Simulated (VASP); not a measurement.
# AlBSb3P2 in VASP: further runs, part 2 of 3

VASP 6.6.1. The steps go on from the part before.

### Step 3. Single point, PBE

This run uses another cell than the first one, of 22.91 Å³/atom.

The input, INCAR:

```
SYSTEM = AlBSb3P2
ALGO     = Normal         ! electronic algorithm
EDIFF    = 1E-6           ! SCF threshold, eV
ENCUT    = 500            ! plane-wave cutoff, eV
GGA      = PE             ! functional
GGA_COMPAT= .FALSE.      
ISIF     = 2              ! what is computed and relaxed
ISMEAR   = 0              ! smearing method
LASPH    = .TRUE.         ! aspherical terms in the spheres
LCHARG   = .FALSE.        ! write CHGCAR
LREAL    = .FALSE.        ! projectors in reciprocal space
LWAVE    = .FALSE.        ! write WAVECAR
NBANDS   = 24             ! bands
NELM     = 120            ! most SCF steps
PREC     = Accurate       ! precision mode
SIGMA    = 0.1            ! smearing width, eV
```

The input, KPOINTS:

```
k-points
0
G
  6 6 2
  0 0 0
```

The input, POSCAR:

```
AlBSb3P2
1.0
    3.3967519684      0.0000000000      0.0000000000
    0.0000000000      3.5101939493      0.0000000000
    0.0000000000      0.0000000000     13.4512518765
Al B Sb P
1 1 3 2
Direct
    0.0000000000      0.0000000000      0.0162578679
    0.5000000000      0.5000000000      0.2144353304
    0.0000000000      0.0000000000      0.4381759858
    0.5000000000      0.5000000000      0.6013266825
    0.0000000000      0.5000000000      0.8628916078
    0.0000000000      0.5000000000      0.2951125273
    0.5000000000      0.0000000000      0.1337999983
```

Potentials or basis: VASP PAW PBE potentials, release 64 (Al, B, Sb, P).

Started as:

```bash
$ cat potpaw_PBE.64/Al/POTCAR potpaw_PBE.64/B/POTCAR potpaw_PBE.64/Sb/POTCAR potpaw_PBE.64/P/POTCAR > POTCAR
$ mpirun -np 1 vasp_std > vasp.out
```

OUTCAR:

```text
SYSTEM = AlBSb3P2
   EDIFF = 1E-6
   ENCUT = 500
   GGA = PE
   ISIF = 2
   ISMEAR = 0
   LASPH = .TRUE.
   LREAL = .FALSE.
   NELM = 120
   PREC = Accurate

 ion  position               nearest neighbor table
   1  0.000  0.000  0.016-   7 2.32   7 2.32   5 2.71   5 2.71
   2  0.500  0.500  0.214-   6 2.02   6 2.02   7 2.06   7 2.06
   3  0.000  0.000  0.438-   6 2.60   6 2.60   4 3.28   4 3.28   4 3.28   4 3.28
   4  0.500  0.500  0.601-   3 3.28   3 3.28   3 3.28   3 3.28
   5  0.000  0.500  0.863-   1 2.71   1 2.71
   6  0.000  0.500  0.295-   2 2.02   2 2.02   3 2.60   3 2.60
   7  0.500  0.000  0.134-   2 2.06   2 2.06   1 2.32   1 2.32

  LATTYP: Found a simple orthorhombic cell.
 ALAT       =     3.3967519684
 B/A-ratio  =     1.0333971930
 C/A-ratio  =     3.9600335855

  Lattice vectors:

 A1 = (   3.3967519684,   0.0000000000,   0.0000000000)
 A2 = (   0.0000000000,   3.5101939493,   0.0000000000)
 A3 = (   0.0000000000,   0.0000000000,  13.4512518765)

Analysis of symmetry for initial positions (statically):
=====================================================================
 Subroutine PRICEL returns:
 Original cell was already a primitive cell.

 Routine SETGRP: Setting up the symmetry group for a
 simple orthorhombic supercell.

 Subroutine GETGRP returns: Found  4 space group operations
 (whereof  4 operations were pure point group operations)
 out of a pool of  8 trial point group operations.

The static configuration has the point symmetry C_2v.

Analysis of symmetry for dynamics (positions and initial velocities):
=====================================================================
 Subroutine PRICEL returns:
 Original cell was already a primitive cell.

 Routine SETGRP: Setting up the symmetry group for a
 simple orthorhombic supercell.

 Subroutine GETGRP returns: Found  4 space group operations
 (whereof  4 operations were pure point group operations)
 out of a pool of  8 trial point group operations.

The dynamic configuration has the point symmetry C_2v.

 Subroutine INISYM returns: Found  4 space group operations
[... 128 lines left out ...]
  volume/ion in A,a.u.               =      22.91       154.62
  Fermi-wavevector in a.u.,A,eV,Ry     =   0.946548  1.788717 12.190194  0.895954
  Thomas-Fermi vector in A             =   2.074557
   LORBIT       =      0    0 simple, 1 ext, 2 COOP (PROOUT), +10 PAW based schemes
   GGA     = PE    functional components
   LHFCALC =     F    Hartree Fock is set to
   AEXX    =    0.0000 exact exchange contribution
   IVDW    =     0    specifies the selected vdW correction
   LEPSILON=     F    determine dielectric tensor
   LRPA    =     F    only Hartree local field effects (RPA)
 non-spin polarized calculation
 Gauss-broadening in eV      SIGMA  =   0.10
  energy-cutoff  :      500.00
  volume of cell :      160.38
 maximum number of plane-waves:      4116
 NGX is ok and might be reduce to    28

 number of electron      31.0000000 magnetization

 Free energy of the ion-electron system (eV)
  ---------------------------------------------------
  ext. energy  EPLUGINS =         0.00000000
  ---------------------------------------------------
  free energy    TOTEN  =       -32.92819896 eV

  energy without entropy =      -32.91972273  energy(sigma->0) =      -32.92396084

 E-fermi :   6.3777     XC(G=0):  -9.5463

 val. band max:        6.3754688771   @ k =   0.1667   0.3333   0.5000
 cond. band min:       6.3861006114   @ k =   0.0000   0.3333   0.0000
 fundamental gap:      0.0106317342
 Fermi energy:         6.3777124263

 k-point     1 :       0.0000    0.0000    0.0000
  band No.  band energies     occupation
      1      -7.7477      2.00000
      2      -6.0777      2.00000
      3      -4.8307      2.00000
      4      -4.0406      2.00000
      5      -2.3906      2.00000
      6       0.7805      2.00000
[... 637 lines left out ...]
     23      10.2337      0.00000
     24      10.5707      0.00000

 [... further k-points ...]
[... 5 lines left out ...]
  --------------------------------------------------------------------------------------
  -------------------------------------------------------------------------------------
  Total       -0.1208417     -0.1620061      0.1552306      0.0000000      0.0000000      0.0000000
  in kB       -1.2071733     -1.6183942      1.5507091      0.0000000      0.0000000      0.0000000
  external PRESSURE =      -0.4249528 kB  Pullay stress =       0.0000000 kB

 VOLUME and BASIS-vectors are now :
 -----------------------------------------------------------------------------
  energy-cutoff  :      500.00
  volume of cell :      160.38
      direct lattice vectors                 reciprocal lattice vectors
     3.396751968  0.000000000  0.000000000     0.294398887  0.000000000  0.000000000
     0.000000000  3.510193949  0.000000000     0.000000000  0.284884543  0.000000000
     0.000000000  0.000000000 13.451251877     0.000000000  0.000000000  0.074342523

 POSITION                                       TOTAL-FORCE (eV/Angst)
 -----------------------------------------------------------------------------------
      0.00000      0.00000      0.21869         0.000000      0.000000      0.032675
      1.69838      1.75510      2.88442         0.000000      0.000000     -0.012235
      0.00000      0.00000      5.89402         0.000000      0.000000      0.039236
      1.69838      1.75510      8.08860         0.000000      0.000000      0.013492
      0.00000      1.75510     11.60697         0.000000      0.000000     -0.031698
      0.00000      1.75510      3.96963         0.000000      0.000000     -0.052985
      1.69838      0.00000      1.79978         0.000000      0.000000      0.011514
 -----------------------------------------------------------------------------------
    total drift:                               -0.000000     -0.000000     -0.000211

  FREE ENERGIE OF THE ION-ELECTRON SYSTEM (eV)
  ---------------------------------------------------
  free  energy   TOTEN  =       -32.9281989599 eV

  energy  without entropy=      -32.9197227262  energy(sigma->0) =      -32.92396084
```

OSZICAR:

```text
N       E                     dE             d eps       ncg     rms          rms(c)
DAV:   1     0.127821570005E+03    0.12782E+03   -0.10436E+04  1536   0.980E+02
DAV:   2    -0.222654936557E+02   -0.15009E+03   -0.14034E+03  1904   0.171E+02
DAV:   3    -0.338585101301E+02   -0.11593E+02   -0.11339E+02  2032   0.515E+01
DAV:   4    -0.340861890185E+02   -0.22768E+00   -0.22717E+00  1832   0.797E+00
DAV:   5    -0.340921271975E+02   -0.59382E-02   -0.59368E-02  2208   0.128E+00    0.860E+00
DAV:   6    -0.330667140886E+02    0.10254E+01   -0.38065E+00  2048   0.106E+01    0.489E+00
DAV:   7    -0.329557219953E+02    0.11099E+00   -0.13194E+00  1824   0.541E+00    0.329E+00
DAV:   8    -0.329277681512E+02    0.27954E-01   -0.19638E-01  1888   0.218E+00    0.615E-01
DAV:   9    -0.329280505030E+02   -0.28235E-03   -0.27184E-02  1976   0.785E-01    0.298E-01
DAV:  10    -0.329280429768E+02    0.75262E-05   -0.25554E-03  1952   0.242E-01    0.159E-01
DAV:  11    -0.329281239182E+02   -0.80941E-04   -0.57819E-04  1968   0.111E-01    0.670E-02
DAV:  12    -0.329281870218E+02   -0.63104E-04   -0.11835E-04  1976   0.522E-02    0.250E-02
DAV:  13    -0.329281966157E+02   -0.95939E-05   -0.17442E-05  1904   0.220E-02    0.132E-02
DAV:  14    -0.329281982345E+02   -0.16189E-05   -0.43451E-06  1872   0.101E-02    0.764E-03
DAV:  15    -0.329281989599E+02   -0.72537E-06   -0.17560E-06  1416   0.664E-03
   1 F= -.32928199E+02 E0= -.32923961E+02  d E =-.847623E-02
```

stdout:

```text
POSCAR found type information on POSCAR AlB SbP
 POSCAR found :  4 types and       7 ions
 scaLAPACK will be used
 LDA part: xc-table for (Slater+PW92), standard interpolation
 POSCAR, INCAR and KPOINTS ok, starting setup
 FFT: planning ... GRIDC
 FFT: planning ... GRID_SOFT
 FFT: planning ... GRID
 WAVECAR not read
 entering main loop
```

It took 1.9 min on 1 thread of Intel Xeon (Emerald Rapids), shared host; peak memory 0.34 GiB.

What came out:

- Free energy: -32.9282 eV
- Pressure: 0.0 GPa
- Largest force: 0.053 eV/Å
- Band gap on the k mesh: zero (an odd number of electrons rules out a gap without spin polarisation)

Forces in eV/Å, atoms in the order of the input:
```
Al   0.000  0.000  0.033
B    0.000  0.000 -0.012
Sb   0.000  0.000  0.039
Sb   0.000  0.000  0.013
Sb   0.000  0.000 -0.032
P    0.000  0.000 -0.053
P    0.000  0.000  0.012
```

Stress tensor (GPa, compression positive):
```
-0.12  0.00  0.00
 0.00 -0.16  0.00
 0.00  0.00  0.16
```

Caveat: spin-orbit coupling is left out, which moves the levels of the heavy elements; this functional lacks dispersion, which binds layers or chains, so the pressure and a relaxed spacing across them are unreliable; an odd number of electrons without spin polarisation forces a metal; a magnetic or distorted state may lie lower.

(Part 2 of 3 ends here.)

The gap in the log of VASP goes by the Fermi energy; the results here count the filled bands.